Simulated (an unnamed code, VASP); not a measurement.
CdO: VASP beside the unnamed code

INCAR

```
PREC = Accurate ; ENCUT = 700
EDIFF = 1E-6 ; ISMEAR = -1
SIGMA = 0.02 ; LREAL = False
LASPH = True ; NELM = 120
ALGO = Normal ; ISIF = 2
LWAVE = False ; LCHARG = True
GGA = PE ; LELF = True
LVHAR = True ; NBANDS = 20
GGA_COMPAT = False
```

Contents of KPOINTS:

```
Automatic mesh
0
Gamma
  8 8 8
```

The input POSCAR:

```
CdO
1.0
    0.0000000000      2.4307638007      2.4307638007
    2.4307638007      0.0000000000      2.4307638007
    2.4307638007      2.4307638007      0.0000000000
Cd O
1 1
Direct
    0.0000000000      0.0000000000      0.0000000000
    0.5000000000      0.5000000000      0.5000000000
```

Input for the unnamed code:

```yaml
crystal:
  lattice:
    - [0.0, 2.4307638007, 2.4307638007]
    - [2.4307638007, 0.0, 2.4307638007]
    - [2.4307638007, 2.4307638007, 0.0]
  atoms:
    - { symbol: Cd, position: [0.0, 0.0, 0.0] }
    - { symbol: O, position: [0.5, 0.5, 0.5] }
kpoints:
  mp_grid: { grid: [8, 8, 8] }
hamiltonian:
  xc: pbe
scf:
  occupations: { method: fermi_dirac, width: 0.02 }
  n_extra_bands: 4
output:
  forces: true
  stress: true
  eigenvalues: true
```

Alike in both runs: task single point; functional PBE; k mesh 8 × 8 × 8; occupations fermi-dirac, width 0.02 eV; no spin polarisation.

|  | VASP | unnamed code |
| --- | --- | --- |
| version | VASP 6.6.1 | unnamed code |
| potentials or method | VASP PAW PBE potentials, release 64 (Cd_sv_GW, O) | plane waves, PAW |
| plane-wave cutoff (eV) | 700 | 420 |
| valence electrons in the cell | 26 | 26 |

VASP gave:

* pressure (GPa): -6.6

What did the unnamed code give for the same quantities?

Pressure (GPa): -6.4.

Time and hardware:

|  | VASP | unnamed code |
| --- | --- | --- |
| wall time | not given | 0.57 s |
| run on | 1 core | 2 threads |
| processor | Intel Xeon Platinum 8375C (Ice Lake) | Arm Neoverse V1 |
| launch command | `mpirun -np 1 vasp_std > vasp.out` | `dft run input.yaml --threads 2 --pin off --max-ram 3686MiB --backend cpu --events-out ev --progress --plain --runs-dir out` |

Each time is that of a single run on a host shared with other jobs, which can slow it. A time includes anything else that the run computed. The unnamed code was a development build. These times show the scale of the cost.
